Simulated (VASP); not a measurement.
Here is a VASP 6.6.1 calculation.

POSCAR

```
As
1.0
    2.7184590952      0.0000000000      0.0000000000
    0.0000000000      2.7184590952      0.0000000000
    0.0000000000      0.0000000000      2.7184590952
As
1
Direct
    0.0000000000      0.0000000000      0.0000000000
```

Contents of INCAR.step1:

```
PREC = Accurate
ENCUT = 550
ISMEAR = 0
SIGMA = 0.1
LREAL = F
LASPH = T
NELM = 120
NBANDS = 8
GGA = PE
ALGO = Normal
EDIFF = 1E-5
LWAVE = T
LCHARG = F
GGA_COMPAT = F
```

Contents of INCAR.step2:

```
PREC = Accurate
ENCUT = 550
EDIFF = 1E-6
ISMEAR = 0
SIGMA = 0.1
LREAL = F
LASPH = T
NELM = 120
ALGO = Normal
ISIF = 2
LWAVE = F
LCHARG = F
METAGGA = R2SCAN
LMIXTAU = T
NBANDS = 8
ISTART = 1
GGA_COMPAT = F
```

The input KPOINTS:

```
regular mesh
0
Gamma
  8 8 8
```

Potentials or basis: VASP PAW PBE potentials, release 64 (As).

Run with:

```sh
$ cat potpaw_PBE.64/As/POTCAR > POTCAR
$ cp INCAR.step1 INCAR
$ mpirun -np 1 vasp_std > vasp.out
$ cp INCAR.step2 INCAR
$ mpirun -np 1 vasp_std > vasp.out
```

Q: Estimate the band gap on the k mesh.

A: Zero (an odd number of electrons rules out a gap without spin polarisation).

Q: What does it give for the pressure?

A: -0.1 GPa.

Caveat: the PAW data sets were made with another functional, which shifts forces and pressure a little; an odd number of electrons without spin polarisation forces a metal; a magnetic or distorted state may lie lower.

Timing: the r2SCAN single point behind this took 22 s of wall time on one MPI rank of Intel Xeon 8481C. The host was shared, so the time is rough.
